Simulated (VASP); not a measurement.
System: MoSeO, a slab with vacuum.

```
Mo O Se
1.0
     3.05772    0.00000    0.00000
    -1.52886    2.64806    0.00000
     0.00000    0.00000   30.15497
Mo O Se
1 1 1
Direct
  0.33333 0.66667 0.30567
  0.66667 0.33333 0.34223
  0.66667 0.33333 0.24748
```

Base run:

- Program: VASP 6.6.1
- Functional: r2SCAN
- Potentials or basis: VASP PAW PBE potentials, release 64 (Mo_sv, O, Se)
- Cutoff: 520 eV
- k mesh: 12 × 12 × 1
- Occupations: gaussian, width 0.01 eV
- Spin: no spin polarisation

Its results: band gap on the k mesh 0.88 eV (least direct gap 2.10 eV); largest force 0.064 eV/Å.

Q: The run is repeated on the same cell with these changes: functional from r2SCAN to PBE. What comes out?

A: Band gap on the k mesh 0.79 eV (least direct gap 1.98 eV); largest force 0.395 eV/Å.

Caveats: the PAW data sets were made with another functional, which shifts forces and pressure a little (at least some runs); semilocal functionals underestimate gaps, and a narrow one can read as zero (at least some runs).

A k mesh can miss the band edges.

Wall time of the runs with 3 atoms in the input: PBE single point, 89 s; r2SCAN single point, 5.5 min. They ran on one MPI rank of Intel Xeon Platinum 8488C (Sapphire Rapids). Launch command: `mpirun -np 1 vasp_std > vasp.out`. The times give a sense of scale, and aren't a controlled comparison. The hosts were shared with other jobs.
